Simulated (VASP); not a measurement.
# Cu (I4mm) in VASP: a series of runs, part 2 of 2

VASP 6.6.1. Earlier steps stand in the parts before.

### 3 Single point, PBEsol (atom 1 (Cu) moved +0.067 Å along Cartesian [0 0 1])

Input file INCAR:

```
PREC = Accurate
ENCUT = 520
EDIFF = 1E-6
ISMEAR = 0
SIGMA = 0.15
LREAL = False
LASPH = True
NELM = 100
ALGO = Fast
ISIF = 2
LWAVE = False
LCHARG = True
GGA = PS
LELF = True
LVHAR = True
NBANDS = 54
```

Input file KPOINTS:

```
Automatic mesh
0
Gamma
  12 12 12
```

Input file POSCAR:

```
Cu
1.0
   -2.8855866400     -2.8855866400      2.7521629000
    2.8855866400      2.8855866400      2.7521629000
   -2.8855866400      2.8855866400     -2.7521629000
Cu
8
Direct
    0.5121177420      0.0121177420      0.5000000000
    0.0000000000      0.0000000000      0.5000000000
    0.5000000000      0.0000000000      0.0000000000
    0.0000000000      0.0000000000      0.0000000000
    0.5000000000      0.5000000000      0.5000000000
    0.0000000000      0.5000000000      0.5000000000
    0.5000000000      0.5000000000      0.0000000000
    0.0000000000      0.5000000000      0.0000000000
```

Potentials or basis: VASP PAW PBE potentials, release 64 (Cu).

Launch:

```
cat potpaw_PBE.64/Cu/POTCAR > POTCAR
mpirun -np 1 vasp_std > vasp.out
```

OUTCAR:

```text
PREC = Accurate
   ENCUT = 520
   EDIFF = 1E-6
   ISMEAR = 0
   LREAL = False
   LASPH = True
   NELM = 100
   ISIF = 2
   GGA = PS

 ion  position               nearest neighbor table
   1  0.512  0.012  0.500-   2 2.42   5 2.42   8 2.42   3 2.42   3 2.50   5 2.50   2 2.50   8 2.50
                             6 2.69
   2  0.000  0.000  0.500-   1 2.42   4 2.46   6 2.46   7 2.46   4 2.46   6 2.46   7 2.46   1 2.50
                             5 2.75   5 2.75
   3  0.500  0.000  0.000-   1 2.42   4 2.46   6 2.46   7 2.46   7 2.46   4 2.46   6 2.46   1 2.50
                             8 2.75   8 2.75
   4  0.000  0.000  0.000-   2 2.46   3 2.46   5 2.46   8 2.46   2 2.46   8 2.46   3 2.46   5 2.46
                             7 2.75   7 2.75
   5  0.500  0.500  0.500-   1 2.42   4 2.46   6 2.46   7 2.46   7 2.46   6 2.46   4 2.46   1 2.50
                             2 2.75   2 2.75
   6  0.000  0.500  0.500-   2 2.46   3 2.46   5 2.46   8 2.46   8 2.46   2 2.46   5 2.46   3 2.46
                             1 2.69
   7  0.500  0.500  0.000-   2 2.46   3 2.46   5 2.46   8 2.46   5 2.46   3 2.46   8 2.46   2 2.46
                             4 2.75   4 2.75
   8  0.000  0.500  0.000-   1 2.42   6 2.46   7 2.46   4 2.46   6 2.46   4 2.46   7 2.46   1 2.50
[... 213 lines left out ...]
      3       2.5364      2.00000
      4       2.5743      2.00000
      5       2.5743      2.00000
      6       2.5759      2.00000
[... 1357 lines left out ...]
     53      15.9299      0.00000
     54      16.3836      0.00000

 [... further k-points ...]

------------------------ aborting loop because EDIFF is reached ----------------------------------------

  FORCE on cell =-STRESS in cart. coord.  units (eV):
  Direction    XX          YY          ZZ          XY          YZ          ZX
  --------------------------------------------------------------------------------------
  -------------------------------------------------------------------------------------
  Total       -0.2244403     -0.2244403     -0.3199510      0.0000000      0.0000000      0.0000000
  in kB       -3.9229159     -3.9229159     -5.5923154      0.0000000      0.0000000      0.0000000
  external PRESSURE =      -4.4793824 kB  Pullay stress =       0.0000000 kB

 VOLUME and BASIS-vectors are now :
 -----------------------------------------------------------------------------
  energy-cutoff  :      520.00
  volume of cell :       91.66
      direct lattice vectors                 reciprocal lattice vectors
    -2.885586640 -2.885586640  2.752162900    -0.173274991  0.000000000  0.181675293
     2.885586640  2.885586640  2.752162900     0.000000000  0.173274991  0.181675293
    -2.885586640  2.885586640 -2.752162900    -0.173274991  0.173274991  0.000000000

 POSITION                                       TOTAL-FORCE (eV/Angst)
 -----------------------------------------------------------------------------------
     -2.88559      0.00000      0.06670        -0.000000     -0.000000     -0.499971
     -1.44279      1.44279     -1.37608        -0.126924     -0.126924      0.110057
     -1.44279     -1.44279      1.37608         0.126924     -0.126924      0.110057
      0.00000      0.00000      0.00000         0.000000     -0.000000      0.001018
     -1.44279      1.44279      1.37608         0.126924      0.126924      0.110057
      0.00000      2.88559      0.00000        -0.000000     -0.000000      0.057706
      0.00000      0.00000      2.75216        -0.000000     -0.000000      0.001018
      1.44279      1.44279      1.37608        -0.126924      0.126924      0.110057
 -----------------------------------------------------------------------------------
    total drift:                                0.000000     -0.000000     -0.000048

  FREE ENERGIE OF THE ION-ELECTRON SYSTEM (eV)
  ---------------------------------------------------
  free  energy   TOTEN  =       -34.1580297656 eV

  energy  without entropy=      -34.1228802806  energy(sigma->0) =      -34.14045502
```

OSZICAR:

```text
N       E                     dE             d eps       ncg     rms          rms(c)
DAV:   1     0.816869631225E+03    0.81687E+03   -0.37473E+04 17996   0.294E+03
DAV:   2     0.760395002392E+02   -0.74083E+03   -0.72050E+03 17604   0.514E+02
DAV:   3    -0.377274058374E+02   -0.11377E+03   -0.10701E+03 17908   0.248E+02
DAV:   4    -0.427614204989E+02   -0.50340E+01   -0.49788E+01 19248   0.735E+01
DAV:   5    -0.428442804439E+02   -0.82860E-01   -0.82817E-01 20642   0.102E+01    0.235E+01
RMM:   6    -0.367162577274E+02    0.61280E+01   -0.81687E+01 18678   0.105E+02    0.119E+01
RMM:   7    -0.341798608536E+02    0.25364E+01   -0.16769E+01 18293   0.509E+01    0.258E+00
RMM:   8    -0.341516834034E+02    0.28177E-01   -0.10430E+00 19302   0.428E+00    0.553E-01
RMM:   9    -0.341537169114E+02   -0.20335E-02   -0.17426E-01 19518   0.484E+00    0.168E-01
RMM:  10    -0.341580141837E+02   -0.42973E-02   -0.44091E-02 20633   0.955E-01    0.101E-01
RMM:  11    -0.341583487529E+02   -0.33457E-03   -0.29764E-03 19879   0.589E-01    0.116E-01
RMM:  12    -0.341582147197E+02    0.13403E-03   -0.11701E-03 20398   0.345E-01    0.126E-01
RMM:  13    -0.341579984727E+02    0.21625E-03   -0.82739E-04 19593   0.281E-01    0.186E-02
RMM:  14    -0.341580494894E+02   -0.51017E-04   -0.44284E-04 20571   0.151E-01    0.456E-02
RMM:  15    -0.341580301567E+02    0.19333E-04   -0.12999E-04 19328   0.130E-01    0.161E-02
RMM:  16    -0.341580300940E+02    0.62646E-07   -0.59195E-05 22822   0.477E-02    0.830E-03
RMM:  17    -0.341580297656E+02    0.32846E-06   -0.66768E-06 13463   0.192E-02
   1 F= -.34158030E+02 E0= -.34140455E+02  d E =-.351495E-01
```

Run time: 18 min. Hardware: 1 thread of Intel Xeon 8259CL, shared host; peak memory 0.63 GiB.

What came out:

```
Free energy            : -34.1580 eV
Pressure               : -0.4 GPa
Largest force          : 0.500 eV/Å
Band gap on the k mesh : zero (bands 44 and 45 overlap by 2.18 eV)
```

Forces on the atoms (eV/Å):
```
Cu   0.000  0.000 -0.500
Cu  -0.127 -0.127  0.110
Cu   0.127 -0.127  0.110
Cu   0.000  0.000  0.001
Cu   0.127  0.127  0.110
Cu   0.000  0.000  0.058
Cu   0.000  0.000  0.001
Cu  -0.127  0.127  0.110
```

Stress tensor (GPa, compression positive):
```
-0.39  0.00  0.00
 0.00 -0.39  0.00
 0.00  0.00 -0.56
```

Caveat: the cell differs from its parent crystal (atom 1 (Cu) moved +0.067 Å along Cartesian [0 0 1]); the PAW data sets were made with another functional, which shifts forces and pressure a little.

### 4 Single point, PBEsol (atom 1 (Cu) moved +0.083 Å along Cartesian [0 0 1])

Input file INCAR:

```
PREC = Accurate ; ENCUT = 520
EDIFF = 1E-6 ; ISMEAR = 0
SIGMA = 0.15 ; LREAL = False
LASPH = True ; NELM = 100
ALGO = Fast ; ISIF = 2
LWAVE = False ; LCHARG = False
GGA = PS ; NBANDS = 54
```

KPOINTS is that of step 3.

POSCAR, as its differences from that of step 3:

```diff
@@ -8,3 +8,3 @@
 Direct
-    0.5121177420      0.0121177420      0.5000000000
+    0.5151335519      0.0151335519      0.5000000000
     0.0000000000      0.0000000000      0.5000000000
```

Launch:

```
cat potpaw_PBE.64/Cu/POTCAR > POTCAR
mpirun -np 1 vasp_std > vasp.out
```

Wall time 22 min (1 thread of AMD EPYC (Zen 3), shared host); peak memory 0.59 GiB.

It converged, with:

```
Free energy            : -34.1487 eV
Pressure               : -0.4 GPa
Largest force          : 0.625 eV/Å
Band gap on the k mesh : zero (bands 44 and 45 overlap by 2.18 eV)
```

Forces on the atoms (eV/Å):
```
Cu   0.000  0.000 -0.625
Cu  -0.159 -0.159  0.137
Cu   0.159 -0.159  0.137
Cu   0.000  0.000  0.001
Cu   0.159  0.159  0.137
Cu   0.000  0.000  0.074
Cu   0.000  0.000  0.001
Cu  -0.159  0.159  0.137
```

Stress tensor (GPa, compression positive):
```
-0.31  0.00  0.00
 0.00 -0.31  0.00
 0.00  0.00 -0.50
```

Levels at points of the mesh, in eV from the Fermi level:
```csv
k point,band 41,band 42,band 43,band 44,band 45,band 46,band 47,band 48
"(0.00, 0.00, 0.00)",-1.37,-0.94,-0.94,-0.56,-0.56,-0.55,-0.55,4.16
"(0.50, 0.00, 0.00)",-1.45,-1.45,0.24,0.27,0.27,0.30,3.44,3.48
"(0.50, 0.50, 0.00)",-1.48,-1.48,0.38,0.41,0.45,0.48,3.02,3.02
"(0.50, 0.50, 0.50)",-1.44,-1.44,-1.44,-1.44,-1.09,-1.02,6.38,6.38
```

Caveat: the cell differs from its parent crystal (atom 1 (Cu) moved +0.083 Å along Cartesian [0 0 1]); the PAW data sets were made with another functional, which shifts forces and pressure a little.

### 5 The runs side by side

| cell | further INCAR settings | gap on the mesh (eV) | pressure (GPa) | largest force (eV/Å) |
| --- | --- | --- | --- | --- |
| as given, atomic positions A | ALGO = Fast; EDIFF = 1e-07; NBANDS = 54 | none | -0.6 | 0.25 |
| as given, atomic positions B | ALGO = Fast; EDIFF = 1e-06; NBANDS = 54 | none | -0.4 | 0.50 |
| as given, atomic positions C | ALGO = Fast; EDIFF = 1e-06; NBANDS = 54 | none | -0.4 | 0.62 |

Alike in all rows: task single point; level PBEsol; potentials or basis VASP PAW PBE potentials, release 64 (Cu); no spin polarisation; k mesh 12 × 12 × 12; cutoff (eV) 520; smearing gaussian 0.15 eV.

Caveats: the PAW data sets were made with another functional, which shifts forces and pressure a little.

Absolute energies hang on the potentials; compare differences alone.
